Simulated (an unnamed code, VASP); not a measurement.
BP in VASP and in the unnamed code

Contents of INCAR:

```
ALGO = Normal
EDIFF = 1E-6
EDIFFG = -0.02
ENCUT = 520
GGA = PE
IBRION = 2
ISIF = 2
ISMEAR = -1
LASPH = T
LCHARG = F
LREAL = F
LWAVE = F
NELM = 100
NSW = 80
PREC = Accurate
SIGMA = 0.02
```

Contents of KPOINTS:

```
k-points
0
Gamma
  16 16 16
```

File POSCAR:

```
BP
1.0
    0.0000000000      2.2988586873      2.2988586873
    2.2988586873      0.0000000000      2.2988586873
    2.2988586873      2.2988586873      0.0000000000
B P
1 1
Direct
    0.0000000000      0.0000000000      0.0000000000
    0.2500000000      0.2500000000      0.2500000000
```

Input for the unnamed code:

```yaml
crystal:
  lattice:
    - [0.0, 2.2988586873, 2.2988586873]
    - [2.2988586873, 0.0, 2.2988586873]
    - [2.2988586873, 2.2988586873, 0.0]
  atoms:
    - { symbol: B, position: [0.0, 0.0, 0.0] }
    - { symbol: P, position: [0.25, 0.25, 0.25] }
kpoints:
  mp_grid: { grid: [16, 16, 16] }
scf:
  occupations: { method: fermi_dirac, width: 0.02 }
hamiltonian:
  xc: pbe
  pseudopotentials: { kind: paw }
output:
  forces: true
  stress: true
  populations: true
  efg: { quadrupole_moments_barn: { B: 0.04059 }, contact_densities: true }
  write_density: true
  write_potential: true
  elf: true
  volumetric_format: npy
relax:
  f_tol: 0.02
  max_steps: 60
```

Change from the starting cell: volume scaled by 1.04, ions relaxed.

Alike in both runs: task relaxation of the atoms; functional PBE; k mesh 16 × 16 × 16; occupations fermi-dirac, width 0.02 eV; no spin polarisation.

|  | VASP | unnamed code |
| --- | --- | --- |
| version | VASP 6.6.1 | unnamed code |
| potentials or method | VASP PAW PBE potentials, release 64 (B, P) | plane-wave PAW, scalar-relativistic |
| plane-wave cutoff (eV) | 520 | 420 |
| valence electrons in the cell | 8 | 8 |

```tsv
	VASP	unnamed code	unnamed code less VASP
gap on the k mesh at the Fermi level, each at its own relaxed structure (eV)	1.31	1.31	+0.004
```

The unnamed code's warnings: stress scf threshold loose.

Noted on VASP's run: the relaxation stopped at its first step, so nothing moved.

Run times:

|  | VASP | unnamed code |
| --- | --- | --- |
| wall time | not given | 3.4 s |
| run on | 1 core | 1 thread |
| processor | Intel Xeon 8259CL | Intel Xeon 6975P-C (Granite Rapids) |
| launch command | `mpirun -np 1 vasp_std > vasp.out` | `dft run input.yaml --threads 1 --pin off --max-ram 3072MiB --backend cpu --events-out ev --progress --plain --runs-dir out` |

Each time is that of a single run on a host shared with other jobs, which can slow it. The unnamed code's time covers its whole relaxation. The unnamed code was a development build. These times show the scale of the cost.
